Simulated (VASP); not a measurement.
Input of a VASP 6.6.1 run:

Contents of INCAR:

```
  PREC = Accurate
  ENCUT = 500
  EDIFF = 1E-8
  ISMEAR = 0
  SIGMA = 0.01
  LREAL = False
  LASPH = True
  NELM = 120
  ALGO = Normal
  ISIF = 2
  LWAVE = False
  LCHARG = True
  GGA = PS
  IBRION = 8
  NSW = 1
  GGA_COMPAT = False
```

KPOINTS

```
Automatic mesh
0
Gamma
  12 12 12
```

POSCAR

```
Si
1.0
    0.0000000000      2.7168139074      2.7168139074
    2.7168139074      0.0000000000      2.7168139074
    2.7168139074      2.7168139074      0.0000000000
Si
2
Direct
    0.7500000000      0.7500000000      0.7500000000
    0.5000000000      0.5000000000      0.5000000000
```

Potentials or basis: VASP PAW PBE potentials, release 64 (Si).

Launch:

```sh
$ cat potpaw_PBE.64/Si/POTCAR > POTCAR
$ mpirun -np 1 vasp_std > vasp.out
```

(1) Predict the highest phonon frequency at Γ.

## Answers

(1) 509 cm⁻¹.

The PBEsol phonon run behind this needed 2.1 min on one MPI rank of AMD EPYC 7R43 (Zen 3). The host was shared, so the time is rough.
